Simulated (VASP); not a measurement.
Write the native input for VASP 6.6.1 that does the following.

* Task: single point
* Functional: LDA
* Potentials or basis: VASP PAW LDA potentials, release 64 (Zn, Ir, O)
* Cutoff: 520 eV
* k mesh: 6 × 6 × 6
* Occupations: fermi-dirac, width 0.02 eV
* Spin: no spin polarisation
* Dipole correction: no
* Further INCAR settings: ALGO = Normal; EDIFF = 1e-06; NBANDS = 67

The structure of ZnIr2O4 lies in POSCAR:

```
ZnIr2O4
1.0
    0.0000000000      4.2642792190      4.2642792190
    4.2642792190      0.0000000000      4.2642792190
    4.2642792190      4.2642792190      0.0000000000
Zn Ir O
2 4 8
Direct
    0.7500000000      0.7500000000      0.7500000000
    0.5000000000      0.5000000000      0.5000000000
    0.1250000000      0.1250000000      0.6250000000
    0.1250000000      0.6250000000      0.1250000000
    0.6250000000      0.1250000000      0.1250000000
    0.1250000000      0.1250000000      0.1250000000
    0.3642753632      0.3642753632      0.9071739103
    0.3642753632      0.9071739103      0.3642753632
    0.9071739103      0.3642753632      0.3642753632
    0.3642753632      0.3642753632      0.3642753632
    0.8857246368      0.8857246368      0.3428260897
    0.8857246368      0.3428260897      0.8857246368
    0.3428260897      0.8857246368      0.8857246368
    0.8857246368      0.8857246368      0.8857246368
```

These files were run (other wordings do the same):

INCAR

```
PREC = Accurate
ENCUT = 520
EDIFF = 1E-6
ISMEAR = -1
SIGMA = 0.02
LREAL = False
LASPH = True
NELM = 80
ALGO = Normal
ISIF = 2
LWAVE = False
LCHARG = False
NBANDS = 67
```

KPOINTS

```
Automatic mesh
0
Gamma
  6 6 6
```

Potentials or basis: VASP PAW LDA potentials, release 64 (Zn, Ir, O).

Launch:

```console
$ cat potpaw_LDA.64/Zn/POTCAR potpaw_LDA.64/Ir/POTCAR potpaw_LDA.64/O/POTCAR > POTCAR
$ mpirun -np 1 vasp_std > vasp.out
```

Results of the run:

| Quantity | Value |
| --- | --- |
| Pressure | 2.8 GPa |
| Largest force | 0.184 eV/Å |
| Band gap on the k mesh | 0.66 eV (least direct gap 0.72 eV) |

Caveat: spin-orbit coupling is left out, which moves the levels of the heavy elements.

Wall time 3.2 min on 1 thread of Intel(R) Xeon(R) Platinum 8559C (Emerald Rapids), with other jobs on the host, peak memory 0.33 GiB.
